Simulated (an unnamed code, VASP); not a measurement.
**One calculation of Ga2O3, two programs**

INCAR

```
SYSTEM = Ga2O3
  PREC = Accurate
  ENCUT = 520
  EDIFF = 1E-6
  ISMEAR = -1
  SIGMA = 0.05
  LREAL = .FALSE.
  LASPH = .TRUE.
  NELM = 80
  ALGO = Normal
  ISIF = 2
  LWAVE = .FALSE.
  LCHARG = .FALSE.
  GGA = PE
  NBANDS = 30
```

Contents of KPOINTS:

```
regular mesh
0
G
  10 10 4
  0 0 0
```

Contents of POSCAR:

```
Ga2O3
1.0
    2.6830187700     -1.5499431900      0.0000000000
    2.6830187700      1.5499431900      0.0000000000
   -0.0221418100      0.0000000000      7.6880715900
Ga O
2 3
Direct
    0.6668480600      0.6668480600      0.3103706900
    0.3331519400      0.3331519400      0.6896293100
    0.0000000000      0.0000000000      0.5000000000
    0.6681968600      0.6681968600      0.8236547200
    0.3318031400      0.3318031400      0.1763452800
```

The input input.yaml:

```yaml
crystal:
  lattice:
    - [2.68301877, -1.54994319, 0.0]
    - [2.68301877, 1.54994319, 0.0]
    - [-0.02214181, 0.0, 7.68807159]
  atoms:
    - { symbol: Ga, position: [0.66684806, 0.66684806, 0.31037069] }
    - { symbol: Ga, position: [0.33315194, 0.33315194, 0.68962931] }
    - { symbol: O, position: [0.0, 0.0, 0.5] }
    - { symbol: O, position: [0.66819686, 0.66819686, 0.82365472] }
    - { symbol: O, position: [0.33180314, 0.33180314, 0.17634528] }
kpoints:
  mp_grid: { grid: [10, 10, 4] }
scf:
  occupations: { method: fermi_dirac, width: 0.05 }
hamiltonian:
  xc: pbe
  pseudopotentials: { kind: all_electron, lapw: { basis_error: 0.001 } }
output:
  forces: true
  stress: true
  eigenvalues: true
```

Alike in both runs: task single point; functional PBE; k mesh 10 × 10 × 4; occupations fermi-dirac, width 0.05 eV; no spin polarisation.

|  | VASP | unnamed code |
| --- | --- | --- |
| version | VASP 6.6.1 | unnamed code |
| potentials or method | VASP PAW PBE potentials, release 64 (Ga_d, O), cutoff 520 eV | all-electron LAPW, scalar-relativistic |

|  | VASP | unnamed code | unnamed code less VASP |
| --- | --- | --- | --- |
| gap on the k mesh at the Fermi level (eV) | 1.44 | 1.48 | +0.037 |
| least direct gap on the mesh (eV) | 1.44 | 1.48 | +0.037 |
| pressure (GPa) | -18.3 | -18.8 | -0.59 |
| traceless stress, the component that is largest in VASP (GPa) | -4.03 | -3.84 | +0.187 |
| rms of the force components (eV/Å) | 1.609 | 1.625 | +0.0163 |

Atom by atom the forces differ by 0.019 eV/Å (rms over components). The unnamed code ran all-electron here, and VASP with PAW potentials.

How long it took:

- unnamed code: 78 s of wall time on 4 threads of an Intel Xeon at 2.5 GHz (Skylake/Cascade Lake), started by `dft run input.yaml --threads 4 --pin off --max-ram 12288MiB --backend cpu --events-out ev --progress --plain --runs-dir out`.

Each run was timed once on a host shared with other jobs, which can slow it. A run may also have computed things that aren't shown. The unnamed code was a development build.
